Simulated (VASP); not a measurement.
# GaAs in VASP: further runs

The runs below take GaAs through single point, with PBE+D3(BJ).

Everything below comes from runs of VASP 6.6.1. Logs are shortened: lines on timing, memory, paths and dates and some standing lists are left out, and cuts for length are marked.

## 1. The cell of the first run

The cell holds a slab with vacuum, 4 atoms: a = 4.024 Å, b = 4.024 Å, c = 18.675 Å, α = 90.00°, β = 90.00°, γ = 120.00°.

## 2. Single point, PBE+D3(BJ)

File INCAR:

```
SYSTEM = GaAs
PREC     = Accurate       ! precision mode
ENCUT    = 400            ! plane-wave cutoff, eV
EDIFF    = 1E-6           ! SCF threshold, eV
ISMEAR   = 0              ! smearing method
SIGMA    = 0.05           ! smearing width, eV
LREAL    = .False.        ! projectors in reciprocal space
LASPH    = .True.         ! aspherical terms in the spheres
NELM     = 120            ! most SCF steps
ALGO     = Normal         ! electronic algorithm
ISIF     = 2              ! what is computed and relaxed
LWAVE    = .False.        ! write WAVECAR
LCHARG   = .False.        ! write CHGCAR
LDIPOL   = .True.       
IDIPOL   = 3            
DIPOL    = 0.5 0.5 0.383
GGA      = PE             ! functional
IVDW     = 12             ! dispersion correction
NBANDS   = 26             ! bands
GGA_COMPAT= .False.      
NELMDL   = -8
```

File KPOINTS:

```
regular mesh
0
Gamma
  9 9 1
  0 0 0
```

File POSCAR:

```
GaAs
1.0
    4.0241507803      0.0000000000      0.0000000000
   -2.0120753902      3.4850168044      0.0000000000
    0.0000000000      0.0000000000     18.6752061101
Ga As
2 2
Direct
    0.3333333333      0.6666666667      0.2724255371
    0.0000000000      1.0000000000      0.5255741785
    0.6666666667      0.3333333333      0.2409611960
    0.3333333333      0.6666666667      0.4941098374
```

Potentials or basis: VASP PAW PBE potentials, release 64 (Ga_d, As).

Command:

```
$ cat potpaw_PBE.64/Ga_d/POTCAR potpaw_PBE.64/As/POTCAR > POTCAR
$ mpirun -np 1 vasp_std > vasp.out
```

OUTCAR:

```text
SYSTEM = GaAs
   PREC = Accurate
   ENCUT = 400
   EDIFF = 1E-6
   ISMEAR = 0
   LREAL = .False.
   LASPH = .True.
   NELM = 120
   ISIF = 2
   GGA = PE
   IVDW = 12
   NELMDL = -8
 IVDW          = 12

 ion  position               nearest neighbor table
   1  0.333  0.667  0.272-   3 2.40   3 2.40   3 2.40
   2  0.000  0.000  0.526-   4 2.40   4 2.40   4 2.40
   3  0.667  0.333  0.241-   1 2.40   1 2.40   1 2.40
   4  0.333  0.667  0.494-   2 2.40   2 2.40   2 2.40

  LATTYP: Found a hexagonal cell.
 ALAT       =     4.0241507803
 C/A-ratio  =     4.6407819015

  Lattice vectors:

 A1 = (   4.0241507803,   0.0000000000,   0.0000000000)
 A2 = (  -2.0120753902,   3.4850168044,   0.0000000000)
 A3 = (   0.0000000000,   0.0000000000,  18.6752061101)

Analysis of symmetry for initial positions (statically):
=====================================================================
 Subroutine PRICEL returns:
 Original cell was already a primitive cell.

 Routine SETGRP: Setting up the symmetry group for a
 hexagonal supercell.

 Subroutine GETGRP returns: Found  6 space group operations
 (whereof  6 operations were pure point group operations)
 out of a pool of 24 trial point group operations.

The static configuration has the point symmetry C_3v.

Analysis of symmetry for dynamics (positions and initial velocities):
=====================================================================
 Subroutine PRICEL returns:
 Original cell was already a primitive cell.

 Routine SETGRP: Setting up the symmetry group for a
 hexagonal supercell.

 Subroutine GETGRP returns: Found  6 space group operations
 (whereof  6 operations were pure point group operations)
 out of a pool of 24 trial point group operations.

The dynamic configuration has the point symmetry C_3v.

 Subroutine INISYM returns: Found  6 space group operations
 (whereof  6 operations are pure point group operations),
 and found     1 'primitive' translations

----------------------------------------------------------------------------------------

                                     Primitive cell

  volume of cell :     261.9054

  direct lattice vectors                    reciprocal lattice vectors
     4.024150780  0.000000000  0.000000000     0.248499635  0.143471331  0.000000000
    -2.012075390  3.485016804  0.000000000     0.000000000  0.286942662  0.000000000
[... 81 lines left out ...]
   NFREE  =      0    steps in history (QN), initial steepest desc. (CG)
   ISIF   =      2    stress and relaxation
   ISYM   =      2    0-nonsym 1-usesym 2-fastsym
   POTIM  = 0.5000    time-step for ionic-motion
   TEBEG  =    0.0;   TEEND  =   0.0 temperature during run
   PSTRESS=    0.0 pullay stress
   NELECT =      36.0000    total number of electrons
   NUPDOWN=      -1.0000    fix difference up-down
   EMIN   =  10.00;   EMAX   =-10.00  energy-range for DOS
   EFERMI =   0.00;   METHOD = LEGACY
   ISMEAR =     0;   SIGMA  =   0.05  broadening in eV -4-tet -1-fermi 0-gaus
   EFERMI_NEDOS =   21; number of points for ismear=-14 and -15
   IALGO  =     38    algorithm
   IMIX   =      4    mixing-type and parameters
     AMIX     =   0.40;   BMIX     =  1.00
     AMIX_MAG =   1.60;   BMIX_MAG =  1.00
  volume/ion in A,a.u.               =      65.48       441.86
  Fermi-wavevector in a.u.,A,eV,Ry     =   0.844878  1.596588  9.712102  0.713819
  Thomas-Fermi vector in A             =   1.959977
   LORBIT       =      0    0 simple, 1 ext, 2 COOP (PROOUT), +10 PAW based schemes
   GGA     = PE    functional components
   LHFCALC =     F    Hartree Fock is set to
   AEXX    =    0.0000 exact exchange contribution
   IVDW    =    12    specifies the selected vdW correction
   LEPSILON=     F    determine dielectric tensor
   LRPA    =     F    only Hartree local field effects (RPA)
 non-spin polarized calculation
 Gauss-broadening in eV      SIGMA  =   0.05
  energy-cutoff  :      400.00
  volume of cell :      261.91
 maximum number of plane-waves:      4837
 NGX is ok and might be reduce to    28
   NGX = 13   NGY = 13   NGZ = 61

 number of electron      36.0000013 magnetization

 dipolmoment           0.000000      0.000000     -0.130135 electrons x Angstroem

 Free energy of the ion-electron system (eV)
  ---------------------------------------------------
  ext. energy  EPLUGINS =         0.00000000
  ---------------------------------------------------
  free energy    TOTEN  =       -14.96854632 eV

  energy without entropy =      -14.96854631  energy(sigma->0) =      -14.96854631

 E-fermi :  -1.6229     XC(G=0):  -4.2890

 val. band max:       -1.8007931569   @ k =   0.3333   0.3333   0.0000
 cond. band min:      -1.4497882760   @ k =   0.0000   0.0000   0.0000
 fundamental gap:      0.3510048810
 Fermi energy:        -1.6229258035

 k-point     1 :       0.0000    0.0000    0.0000
  band No.  band energies     occupation
      1     -17.1567      2.00000
      2     -17.0565      2.00000
      3     -17.0565      2.00000
      4     -16.9951      2.00000
      5     -16.9951      2.00000
      6     -16.2520      2.00000
[... 337 lines left out ...]
     25       4.8052      0.00000
     26       4.9377      0.00000

------------------------ aborting loop because EDIFF is reached ----------------------------------------

 vacuum level on the upper side and lower side of the slab       (xc-potential included)        -0.823         0.801

 Edisp (eV)   -0.67171

 E8    (eV) :    -0.3060

  FORCE on cell =-STRESS in cart. coord.  units (eV):
  Direction    XX          YY          ZZ          XY          YZ          ZX
  --------------------------------------------------------------------------------------
  -------------------------------------------------------------------------------------
  Total      -0.06360    -0.06360    -0.82378     0.00000     0.00000     0.00000
  in kB      -0.38905    -0.38905    -5.03936     0.00000     0.00000     0.00000
  external pressure =       -1.94 kB  Pullay stress =        0.00 kB

 VOLUME and BASIS-vectors are now :
 -----------------------------------------------------------------------------
  energy-cutoff  :      400.00
  volume of cell :      261.91
      direct lattice vectors                 reciprocal lattice vectors
     4.024150780  0.000000000  0.000000000     0.248499635  0.143471331  0.000000000
    -2.012075390  3.485016804  0.000000000     0.000000000  0.286942662  0.000000000
     0.000000000  0.000000000 18.675206110     0.000000000  0.000000000  0.053546932

 POSITION                                       TOTAL-FORCE (eV/Angst)
 -----------------------------------------------------------------------------------
     -0.00000      2.32334      5.08760        -0.000000     -0.000000      0.144897
      0.00000      0.00000      9.81521         0.000000      0.000000     -0.025931
      2.01208      1.16167      4.50000        -0.000000      0.000000      0.018266
     -0.00000      2.32334      9.22760         0.000000      0.000000     -0.137232
 -----------------------------------------------------------------------------------
    total drift:                                0.000006     -0.000004      0.000128

  FREE ENERGIE OF THE ION-ELECTRON SYSTEM (eV)
  ---------------------------------------------------
  free  energy   TOTEN  =       -15.6402596533 eV

  energy  without entropy=      -15.6402596489  energy(sigma->0) =      -15.64025965

 vacuum level on the upper side and lower side of the slab         2.082         3.762
```

OSZICAR:

```text
N       E                     dE             d eps       ncg     rms          rms(c)
DAV:   1     0.201576309878E+03    0.20158E+03   -0.14126E+04   680   0.110E+03
DAV:   2     0.730301763903E+01   -0.19427E+03   -0.18682E+03   734   0.261E+02
DAV:   3    -0.145939805250E+02   -0.21897E+02   -0.21745E+02   804   0.943E+01
[... 16 lines left out ...]
DAV:  20    -0.149685075660E+02   -0.96508E-04   -0.60054E-06   542   0.743E-03    0.210E-03
DAV:  21    -0.149685332924E+02   -0.25726E-04   -0.14175E-06   586   0.424E-03    0.705E-04
DAV:  22    -0.149685436868E+02   -0.10394E-04   -0.36251E-07   522   0.326E-03    0.490E-04
DAV:  23    -0.149685459912E+02   -0.23044E-05   -0.15043E-07   508   0.174E-03    0.267E-04
DAV:  24    -0.149685463160E+02   -0.32480E-06   -0.44479E-08   522   0.805E-04
   1 F= -.15640260E+02 E0= -.15640260E+02  d E =-.438358E-08
```

It took 1.8 min on 1 thread of Intel Xeon (Emerald Rapids), shared host; peak memory 0.32 GiB.

Results:

```yaml
Free_energy: -15.6403 eV
Largest_force: 0.145 eV/Å
Band_gap_on_the_k_mesh: 0.35 eV (least direct gap 0.43 eV)
Dispersion_energy_per_atom: -0.168 eV
```

Forces in eV/Å, atoms in the order of the input:
```
Ga   0.000  0.000  0.145
Ga   0.000  0.000 -0.026
As   0.000  0.000  0.018
As   0.000  0.000 -0.137
```

Levels at points of the mesh, in eV from the valence-band top:
```
           k point  band 16  band 17  band 18  band 19  band 20  band 21
(0.00, 0.00, 0.00)    -0.99    -0.08    -0.08     0.35     1.23     2.47
```

Caveat: semilocal functionals underestimate gaps, and a narrow one can read as zero.

## 3. Single point, PBE+D3(BJ)

File INCAR:

```
SYSTEM = GaAs
  ALGO = Normal
  DIPOL = 0.5 0.5 0.369
  EDIFF = 1E-6
  ENCUT = 400
  GGA = PE
  GGA_COMPAT = .FALSE.
  IDIPOL = 3
  ISIF = 2
  ISMEAR = 0
  IVDW = 12
  LASPH = .TRUE.
  LCHARG = .TRUE.
  LDIPOL = .TRUE.
  LELF = .TRUE.
  LREAL = .FALSE.
  LVACPOTAV = .TRUE.
  LVHAR = .TRUE.
  LWAVE = .FALSE.
  NBANDS = 26
  NELM = 120
  NELMDL = -8
  PREC = Accurate
  SIGMA = 0.05
```

File KPOINTS:

```
k-points
0
G
  9 9 1
  0 0 0
```

File POSCAR:

```
GaAs
1.0
    4.0241507803      0.0000000000      0.0000000000
   -2.0120753902      3.4850168044      0.0000000000
    0.0000000000      0.0000000000     18.6752061101
Ga As
2 2
Direct
    0.3333333333      0.6666666667      0.2724255371
    0.0000000000      1.0000000000      0.4971943043
    0.6666666667      0.3333333333      0.2409611960
    0.3333333333      0.6666666667      0.4657299632
```

Potentials or basis: VASP PAW PBE potentials, release 64 (Ga_d, As).

Command:

```
$ cat potpaw_PBE.64/Ga_d/POTCAR potpaw_PBE.64/As/POTCAR > POTCAR
$ mpirun -np 1 vasp_std > vasp.out
```

It took 2.9 min on 1 thread of Intel Xeon 8481C, shared host; peak memory 0.32 GiB.

Results (log left out):

```
Free energy                : -15.7532 eV
Largest force              : 0.270 eV/Å
Band gap on the k mesh     : 0.31 eV (least direct gap 0.38 eV)
Dispersion energy per atom : -0.182 eV
```

Forces on the atoms (eV/Å):
```
Ga   0.000  0.000  0.270
Ga   0.000  0.000 -0.013
As   0.000  0.000 -0.006
As   0.000  0.000 -0.252
```

Levels at points of the mesh, in eV from the valence-band top:
| k point | band 14 | band 15 | band 16 | band 17 | band 18 | band 19 | band 20 | band 21 | band 22 | band 23 |
| --- | --- | --- | --- | --- | --- | --- | --- | --- | --- | --- |
| (0.00, 0.00, 0.00) | -2.27 | -1.08 | -1.08 | -0.06 | -0.06 | 0.31 | 1.24 | 2.42 | 4.08 | 4.08 |

Caveat: semilocal functionals underestimate gaps, and a narrow one can read as zero.

## 4. Single point, PBE+D3(BJ)

File INCAR:

```
ALGO = Normal ; DIPOL = 0.5 0.5 0.410
EDIFF = 1E-6 ; ENCUT = 400
GGA = PE ; GGA_COMPAT = F
IDIPOL = 3 ; ISIF = 2
ISMEAR = 0 ; IVDW = 12
LASPH = T ; LCHARG = F
LDIPOL = T ; LREAL = F
LWAVE = F ; NBANDS = 26
NELM = 120 ; NELMDL = -8
PREC = Accurate ; SIGMA = 0.05
```

File KPOINTS:

```
k-points
0
Gamma
  9 9 1
```

File POSCAR:

```
GaAs
1.0
    4.0241507803      0.0000000000      0.0000000000
   -2.0120753902      3.4850168044      0.0000000000
    0.0000000000      0.0000000000     18.6752061101
Ga As
2 2
Direct
    0.3333333333      0.6666666667      0.2724255371
    0.0000000000      1.0000000000      0.5791211110
    0.6666666667      0.3333333333      0.2409611960
    0.3333333333      0.6666666667      0.5476567699
```

Command:

```
$ cat potpaw_PBE.64/Ga_d/POTCAR potpaw_PBE.64/As/POTCAR > POTCAR
$ mpirun -np 1 vasp_std > vasp.out
```

Run time: 82 s. Hardware: 1 thread of Intel Xeon 8481C, shared host; peak memory 0.32 GiB.

It converged, with:

- Free energy: -15.5371 eV
- Largest force: 0.054 eV/Å
- Band gap on the k mesh: 0.43 eV (least direct gap 0.52 eV)
- Dispersion energy per atom: -0.150 eV

Forces on the atoms (eV/Å):
```
Ga   0.000  0.000  0.054
Ga   0.000  0.000 -0.007
As   0.000  0.000  0.006
As   0.000  0.000 -0.053
```

Levels at points of the mesh, in eV from the valence-band top:
```
           k point  band 14  band 15  band 16  band 17  band 18  band 19  band 20  band 21  band 22  band 23
(0.00, 0.00, 0.00)    -2.49    -0.88    -0.88    -0.09    -0.09     0.43     1.22     2.56     3.66     4.27
```

Caveat: semilocal functionals underestimate gaps, and a narrow one can read as zero.

## 5. The runs side by side

| cell | gap on the mesh (eV) | largest force (eV/Å) |
| --- | --- | --- |
| as given, atomic positions A | 0.35 | 0.14 |
| as given, atomic positions B | 0.31 | 0.27 |
| as given, atomic positions C | 0.43 | 0.05 |

Alike in all rows: task single point; level PBE+D3(BJ); potentials or basis VASP PAW PBE potentials, release 64 (Ga_d, As); no spin polarisation; k mesh 9 × 9 × 1; cutoff (eV) 400; smearing gaussian 0.05 eV.

Caveats: semilocal functionals underestimate gaps, and a narrow one can read as zero.

Total energies depend on the potentials used, so only differences within one code and one set of settings carry meaning.
